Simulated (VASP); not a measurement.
# HfO2 (Fm-3m) in VASP: single point with PBE

Aim: the single point of HfO2 with PBE.

All numbers are computed with VASP 6.6.1; they aren't measurements. Logs are shortened: lines on timing, memory, paths and dates and some standing lists are left out, and cuts for length are marked.

### 1 The cell of the first run

Symmetry: Fm-3m, No. 225, cubic system. Conventional cell: a = 5.115 Å, b = 5.115 Å, c = 5.115 Å, α = 90.00°, β = 90.00°, γ = 90.00°. Within 2.9 Å of Hf (site symmetry m-3m) lie 8 O at 2.21 Å. O (site symmetry -43m) has 4 Hf at 2.21 Å and 6 O at 2.56 Å within 2.9 Å.

### 2 Single point, PBE

INCAR

```
SYSTEM = HfO2
ALGO     = Normal         ! electronic algorithm
EDIFF    = 1E-6           ! SCF threshold, eV
ENCUT    = 600            ! plane-wave cutoff, eV
GGA      = PE             ! functional
GGA_COMPAT= .False.      
ISIF     = 2              ! what is computed and relaxed
ISMEAR   = 0              ! smearing method
LASPH    = .True.         ! aspherical terms in the spheres
LCHARG   = .False.        ! write CHGCAR
LREAL    = .False.        ! projectors in reciprocal space
LWAVE    = .False.        ! write WAVECAR
NBANDS   = 18             ! bands
NELM     = 120            ! most SCF steps
PREC     = Accurate       ! precision mode
SIGMA    = 0.1            ! smearing width, eV
```

KPOINTS

```
k-points
0
Gamma
  6 6 6
  0 0 0
```

POSCAR

```
HfO2
1.0
    0.0000000000      2.5575000000      2.5575000000
    2.5575000000      0.0000000000      2.5575000000
    2.5575000000      2.5575000000      0.0000000000
Hf O
1 2
Direct
    0.0000000000      0.0000000000      0.0000000000
    0.2500000000      0.2500000000      0.2500000000
    0.7500000000      0.7500000000      0.7500000000
```

Potentials or basis: VASP PAW PBE potentials, release 64 (Hf_pv, O).

Started as:

```bash
$ cat potpaw_PBE.64/Hf_pv/POTCAR potpaw_PBE.64/O/POTCAR > POTCAR
$ mpirun -np 1 vasp_std > vasp.out
```

OUTCAR:

```text
SYSTEM = HfO2
   EDIFF = 1E-6
   ENCUT = 600
   GGA = PE
   ISIF = 2
   ISMEAR = 0
   LASPH = .True.
   LREAL = .False.
   NELM = 120
   PREC = Accurate

 ion  position               nearest neighbor table
   1  0.000  0.000  0.000-   3 2.21   3 2.21   3 2.21   2 2.21   3 2.21   2 2.21   2 2.21   2 2.21

   2  0.250  0.250  0.250-   1 2.21   1 2.21   1 2.21   1 2.21
   3  0.750  0.750  0.750-   1 2.21   1 2.21   1 2.21   1 2.21

  LATTYP: Found a face centered cubic cell.
 ALAT       =     5.1150000000

  Lattice vectors:

 A1 = (   0.0000000000,   2.5575000000,   2.5575000000)
 A2 = (   2.5575000000,   0.0000000000,   2.5575000000)
 A3 = (   2.5575000000,   2.5575000000,   0.0000000000)

Analysis of symmetry for initial positions (statically):
=====================================================================
 Subroutine PRICEL returns:
 Original cell was already a primitive cell.

 Routine SETGRP: Setting up the symmetry group for a
 face centered cubic supercell.

 Subroutine GETGRP returns: Found 48 space group operations
 (whereof 48 operations were pure point group operations)
 out of a pool of 48 trial point group operations.

The static configuration has the point symmetry O_h .

Analysis of symmetry for dynamics (positions and initial velocities):
=====================================================================
 Subroutine PRICEL returns:
 Original cell was already a primitive cell.

 Routine SETGRP: Setting up the symmetry group for a
 face centered cubic supercell.

 Subroutine GETGRP returns: Found 48 space group operations
 (whereof 48 operations were pure point group operations)
 out of a pool of 48 trial point group operations.

The dynamic configuration has the point symmetry O_h .

 Subroutine INISYM returns: Found 48 space group operations
 (whereof 48 operations are pure point group operations),
 and found     1 'primitive' translations

----------------------------------------------------------------------------------------

                                     Primitive cell

  volume of cell :      33.4562

  direct lattice vectors                    reciprocal lattice vectors
     0.000000000  2.557500000  2.557500000    -0.195503421  0.195503421  0.195503421
     2.557500000  0.000000000  2.557500000     0.195503421 -0.195503421  0.195503421
     2.557500000  2.557500000  0.000000000     0.195503421  0.195503421 -0.195503421

  length of vectors
     3.616851186  3.616851186  3.616851186     0.338621859  0.338621859  0.338621859

  position of ions in fractional coordinates (direct lattice)
     0.000000000  0.000000000  0.000000000
     0.250000000  0.250000000  0.250000000
     0.750000000  0.750000000  0.750000000

  ion indices of the primitive-cell ions
   primitive index   ion index
                 1           1
                 2           2
                 3           3

----------------------------------------------------------------------------------------

 KPOINTS: k-points

Automatic generation of k-mesh.
 Grid dimensions read from file:
 generate k-points for:    6    6    6

 Generating k-lattice:

  Cartesian coordinates                     Fractional coordinates (reciprocal lattice)
    -0.032583904  0.032583904  0.032583904     0.166666667  0.000000000  0.000000000
     0.032583904 -0.032583904  0.032583904     0.000000000  0.166666667  0.000000000
     0.032583904  0.032583904 -0.032583904     0.000000000  0.000000000  0.166666667

  Length of vectors
     0.056436976  0.056436976  0.056436976

  Shift w.r.t. Gamma in fractional coordinates (k-lattice)
     0.000000000  0.000000000  0.000000000

 Subroutine IBZKPT returns following result:
 ===========================================

 Found     16 irreducible k-points:

 Following reciprocal coordinates:
            Coordinates               Weight
  0.000000  0.000000  0.000000      1.000000
  0.166667  0.000000  0.000000      8.000000
  0.333333  0.000000  0.000000      8.000000
  0.500000  0.000000  0.000000      4.000000
  0.166667  0.166667  0.000000      6.000000
  0.333333  0.166667  0.000000     24.000000
[... 8 lines left out ...]
 -0.333333  0.333333  0.166667     24.000000
 -0.333333  0.500000  0.166667     12.000000
   k-points           NKPTS =     16   k-points in BZ     NKDIM =     16   number of bands    NBANDS=     18
   number of dos      NEDOS =    301   number of ions     NIONS =      3
   total plane-waves  NPLWV =  27000
   dimension x,y,z NGX =    30 NGY =   30 NGZ =   30
   dimension x,y,z NGXF=    60 NGYF=   60 NGZF=   60
   ions per type =               1   2
   NGX,Y,Z   is equivalent  to a cutoff of  13.79, 13.79, 13.79 a.u.
   NGXF,Y,Z  is equivalent  to a cutoff of  27.58, 27.58, 27.58 a.u.
 SYSTEM =  HfO2
   PREC   = accura    normal or accurate (medium, high low for compatibility)
   ISTART =      0    job   : 0-new  1-cont  2-samecut
   ICHARG =      2    charge: 1-file 2-atom 10-const
   ISPIN  =      1    spin polarized calculation?
   LNONCOLLINEAR =      F non collinear calculations
   LSORBIT =      F    spin-orbit coupling
   LASPH  =      T    aspherical Exc in radial PAW
   ENCUT  =  600.0 eV  44.10 Ry    6.64 a.u.   7.22  7.22  7.22*2*pi/ulx,y,z
   NELM   =    120;   NELMIN=  2; NELMDL= -5     # of ELM steps
   EDIFF  = 0.1E-05   stopping-criterion for ELM
   LREAL  =      F    real-space projection
   EDIFFG = 0.1E-04   stopping-criterion for IOM
   NSW    =      0    number of steps for IOM
   IBRION =     -1    ionic relax: 0-MD 1-quasi-New 2-CG
   NFREE  =      0    steps in history (QN), initial steepest desc. (CG)
   ISIF   =      2    stress and relaxation
   ISYM   =      2    0-nonsym 1-usesym 2-fastsym
   POTIM  = 0.5000    time-step for ionic-motion
   TEBEG  =    0.0;   TEEND  =   0.0 temperature during run
   PSTRESS=    0.0 pullay stress
   NELECT =      22.0000    total number of electrons
   NUPDOWN=      -1.0000    fix difference up-down
   EMIN   =  10.00;   EMAX   =-10.00  energy-range for DOS
   EFERMI =   0.00;   METHOD = LEGACY
   ISMEAR =     0;   SIGMA  =   0.10  broadening in eV -4-tet -1-fermi 0-gaus
   EFERMI_NEDOS =   21; number of points for ismear=-14 and -15
   IALGO  =     38    algorithm
   IMIX   =      4    mixing-type and parameters
     AMIX     =   0.40;   BMIX     =  1.00
     AMIX_MAG =   1.60;   BMIX_MAG =  1.00
  volume/ion in A,a.u.               =      11.15        75.26
  Fermi-wavevector in a.u.,A,eV,Ry     =   1.423607  2.690227 27.574337  2.026657
  Thomas-Fermi vector in A             =   2.544186
   LORBIT       =      0    0 simple, 1 ext, 2 COOP (PROOUT), +10 PAW based schemes
   GGA     = PE    functional components
   LHFCALC =     F    Hartree Fock is set to
   AEXX    =    0.0000 exact exchange contribution
   IVDW    =     0    specifies the selected vdW correction
   LEPSILON=     F    determine dielectric tensor
   LRPA    =     F    only Hartree local field effects (RPA)
 non-spin polarized calculation
 Gauss-broadening in eV      SIGMA  =   0.10
  energy-cutoff  :      600.00
  volume of cell :       33.46
 maximum number of plane-waves:      1139
 NGX is ok and might be reduce to    30
   NGX = 15   NGY = 15   NGZ = 15

 number of electron      21.9999993 magnetization

 Free energy of the ion-electron system (eV)
  ---------------------------------------------------
  ext. energy  EPLUGINS =         0.00000000
  ---------------------------------------------------
  free energy    TOTEN  =       -30.23888355 eV

  energy without entropy =      -30.23888355  energy(sigma->0) =      -30.23888355

 E-fermi :   4.5662     XC(G=0): -11.6970

 val. band max:        4.0527447236   @ k =   0.5000   0.5000   0.0000
 cond. band min:       7.7834988550   @ k =   0.5000   0.5000   0.0000
 fundamental gap:      3.7307541314
 Fermi energy:         4.5662334502

 k-point     1 :       0.0000    0.0000    0.0000
  band No.  band energies     occupation
      1     -25.7569      2.00000
      2     -25.7569      2.00000
      3     -25.7569      2.00000
      4     -14.5148      2.00000
      5     -11.6141      2.00000
      6      -1.1288      2.00000
[... 10 lines left out ...]
     17      14.1434      0.00000
     18      17.3884      0.00000

 k-point     2 :       0.1667    0.0000    0.0000
  band No.  band energies     occupation
      1     -25.8569      2.00000
      2     -25.7680      2.00000
      3     -25.7680      2.00000
      4     -14.1827      2.00000
      5     -11.8772      2.00000
      6      -0.8789      2.00000
[... 10 lines left out ...]
     17      13.7409      0.00000
     18      17.1326      0.00000

 k-point     3 :       0.3333    0.0000    0.0000
  band No.  band energies     occupation
      1     -26.0470      2.00000
      2     -25.7901      2.00000
      3     -25.7901      2.00000
      4     -13.5501      2.00000
      5     -12.2661      2.00000
      6      -0.3646      2.00000
[... 10 lines left out ...]
     17      13.3963      0.00000
     18      15.9344      0.00000

 k-point     4 :       0.5000    0.0000    0.0000
  band No.  band energies     occupation
      1     -26.1376      2.00000
      2     -25.8011      2.00000
      3     -25.8011      2.00000
      4     -13.3210      2.00000
      5     -12.3225      2.00000
      6      -0.1172      2.00000
[... 10 lines left out ...]
     17      13.1500      0.00000
     18      16.2141      0.00000

 k-point     5 :       0.1667    0.1667    0.0000
  band No.  band energies     occupation
      1     -25.8647      2.00000
      2     -25.7843      2.00000
      3     -25.7843      2.00000
      4     -14.0614      2.00000
      5     -11.9668      2.00000
      6      -0.8424      2.00000
[... 10 lines left out ...]
     17      13.5569      0.00000
     18      17.1369      0.00000

 k-point     6 :       0.3333    0.1667    0.0000
  band No.  band energies     occupation
      1     -26.0024      2.00000
      2     -25.8179      2.00000
      3     -25.8090      2.00000
      4     -13.4862      2.00000
      5     -12.3248      2.00000
      6      -0.4635      2.00000
[... 10 lines left out ...]
     17      13.5601      0.00000
     18      16.8177      0.00000

 k-point     7 :       0.5000    0.1667    0.0000
  band No.  band energies     occupation
      1     -26.1007      2.00000
      2     -25.8633      2.00000
      3     -25.8174      2.00000
      4     -13.1243      2.00000
      5     -12.4403      2.00000
      6      -0.5585      2.00000
[... 10 lines left out ...]
     17      14.3291      0.00000
     18      16.5077      0.00000

 k-point     8 :      -0.3333    0.1667    0.0000
  band No.  band energies     occupation
      1     -26.0693      2.00000
      2     -25.8736      2.00000
      3     -25.8012      2.00000
      4     -13.1997      2.00000
      5     -12.4322      2.00000
      6      -0.6433      2.00000
[... 10 lines left out ...]
     17      14.3803      0.00000
     18      16.4145      0.00000
[... 61 lines left out ...]
     17      15.5771      0.00000
     18      17.3326      0.00000

 k-point    12 :      -0.3333    0.3333    0.0000
  band No.  band energies     occupation
      1     -26.0270      2.00000
      2     -26.0019      2.00000
      3     -25.8311      2.00000
      4     -12.8302      2.00000
      5     -12.5719      2.00000
      6      -1.2211      2.00000
[... 10 lines left out ...]
     17      15.8625      0.00000
     18      17.1479      0.00000

 k-point    13 :       0.5000    0.5000    0.0000
  band No.  band energies     occupation
      1     -26.1595      2.00000
      2     -25.8659      2.00000
      3     -25.8659      2.00000
      4     -12.8270      2.00000
      5     -12.4954      2.00000
      6      -2.2449      2.00000
[... 10 lines left out ...]
     17      16.9612      0.00000
     18      17.2897      0.00000

 k-point    14 :       0.5000    0.3333    0.1667
  band No.  band energies     occupation
      1     -26.0540      2.00000
      2     -25.9024      2.00000
      3     -25.8269      2.00000
      4     -12.9909      2.00000
      5     -12.5672      2.00000
      6      -0.7853      2.00000
[... 10 lines left out ...]
     17      14.7445      0.00000
     18      17.1462      0.00000

 k-point    15 :      -0.3333    0.3333    0.1667
  band No.  band energies     occupation
      1     -26.0542      2.00000
      2     -25.9630      2.00000
      3     -25.8428      2.00000
      4     -12.8272      2.00000
      5     -12.5752      2.00000
      6      -0.7770      2.00000
[... 10 lines left out ...]
     17      15.6965      0.00000
     18      17.0694      0.00000

 k-point    16 :      -0.3333    0.5000    0.1667
  band No.  band energies     occupation
      1     -26.0880      2.00000
      2     -25.9413      2.00000
      3     -25.8672      2.00000
      4     -12.7409      2.00000
      5     -12.5752      2.00000
      6      -1.6630      2.00000
[... 10 lines left out ...]
     17      16.9357      0.00000
     18      17.3369      0.00000

------------------------ aborting loop because EDIFF is reached ----------------------------------------

  FORCE on cell =-STRESS in cart. coord.  units (eV):
  Direction    XX          YY          ZZ          XY          YZ          ZX
  --------------------------------------------------------------------------------------
  -------------------------------------------------------------------------------------
  Total       -1.3025654     -1.3025654     -1.3025654     -0.0000000     -0.0000000     -0.0000000
  in kB      -62.3782512    -62.3782512    -62.3782512     -0.0000000     -0.0000000     -0.0000000
  external PRESSURE =     -62.3782512 kB  Pullay stress =       0.0000000 kB

 VOLUME and BASIS-vectors are now :
 -----------------------------------------------------------------------------
  energy-cutoff  :      600.00
  volume of cell :       33.46
      direct lattice vectors                 reciprocal lattice vectors
     0.000000000  2.557500000  2.557500000    -0.195503421  0.195503421  0.195503421
     2.557500000  0.000000000  2.557500000     0.195503421 -0.195503421  0.195503421
     2.557500000  2.557500000  0.000000000     0.195503421  0.195503421 -0.195503421

 POSITION                                       TOTAL-FORCE (eV/Angst)
 -----------------------------------------------------------------------------------
      0.00000      0.00000      0.00000        -0.000000      0.000000     -0.000000
      1.27875      1.27875      1.27875         0.000000      0.000000      0.000000
      3.83625      3.83625      3.83625        -0.000000     -0.000000     -0.000000
 -----------------------------------------------------------------------------------
    total drift:                                0.000000     -0.000000      0.000000

  FREE ENERGIE OF THE ION-ELECTRON SYSTEM (eV)
  ---------------------------------------------------
  free  energy   TOTEN  =       -30.2388835456 eV

  energy  without entropy=      -30.2388835456  energy(sigma->0) =      -30.23888355
```

Wall time 14 s (1 thread of Intel Xeon 8481C, shared host); peak memory 0.17 GiB.

What came out:

```yaml
Free_energy: -30.2389 eV
Pressure: -6.2 GPa
Band_gap_on_the_k_mesh: 3.73 eV
```

Caveat: the cell stands under tension; spin-orbit coupling is left out, which moves the levels of the heavy elements.
